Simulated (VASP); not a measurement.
A run of VASP 6.6.1 is set up as follows.

The input INCAR:

```
SYSTEM = Hf7NbO16
ALGO = Normal ; EDIFF = 1E-6
ENCUT = 520 ; GGA = PE
GGA_COMPAT = .False. ; ISIF = 2
ISMEAR = 0 ; LASPH = .True.
LCHARG = .True. ; LELF = .True.
LREAL = .False. ; LVHAR = .True.
LWAVE = .False. ; NBANDS = 108
NELECT = 180.0 ; NELM = 120
PREC = Accurate ; SIGMA = 0.01
```

File KPOINTS:

```
Automatic mesh
0
Gamma
  1 1 1
  0.25 0.25 0.25
```

Contents of POSCAR:

```
Hf7NbO16
1.0
   -0.8929106200      5.2124939800      5.2775973300
    4.2687115500      0.0000000000      5.2725637200
    5.1616221700      5.2124939800     -0.0050336100
Hf Nb O
7 1 16
Direct
    0.4413783308      0.2702406631      0.0147157537
    0.9364723870      0.7621924525      0.5093343728
    0.0104364375      0.7830610273      0.9397805466
    0.5137357496      0.2781971273      0.4468875290
    0.0726745722      0.2202075439      0.4850472081
    0.5558429842      0.7390113064      0.9881408440
    0.9902725153      0.2208982773      0.0541922949
    0.4947114417      0.7188576937      0.5551655593
    0.1338175640      0.8401078353      0.6045725903
    0.6326277551      0.3477137170      0.1093942615
    0.1025849428      0.4204999478      0.1386946057
    0.6074499609      0.9196933157      0.6494532486
    0.3690196973      0.6601433298      0.8854741590
    0.8659195356      0.1597849266      0.3882101532
    0.4088944986      0.0776752186      0.3450673760
    0.8915790297      0.5827100489      0.8668635516
    0.3026849757      0.0414803720      0.0342045530
    0.8041279310      0.5271120766      0.5482990159
    0.0342323928      0.1232402049      0.8075767671
    0.5216461669      0.6342888794      0.3086213815
    0.2000700929      0.4543603150      0.4674227096
    0.6969942513      0.9652318387      0.9650226698
    0.4694759252      0.3774818230      0.6946530820
    0.9782494985      0.8684790689      0.1914426583
```

Potentials or basis: VASP PAW PBE potentials, release 64 (Hf_pv, Nb_sv, O).

Launch:

```console
$ cat potpaw_PBE.64/Hf_pv/POTCAR potpaw_PBE.64/Nb_sv/POTCAR potpaw_PBE.64/O/POTCAR > POTCAR
$ mpirun -np 1 vasp_std > vasp.out
```

(1) Estimate the largest force.

Answers

(1) 0.424 eV/Å.

Caveat: the k points lie up to 0.55 Å⁻¹ apart; the cell carries a net charge on a neutralising background, which shifts energy and pressure.

Timing: the PBE single point behind this (24 atoms in its input) took 5.1 min (wall time) on one MPI rank of Intel Xeon (Emerald Rapids). The host was shared with other jobs, which can slow a run.
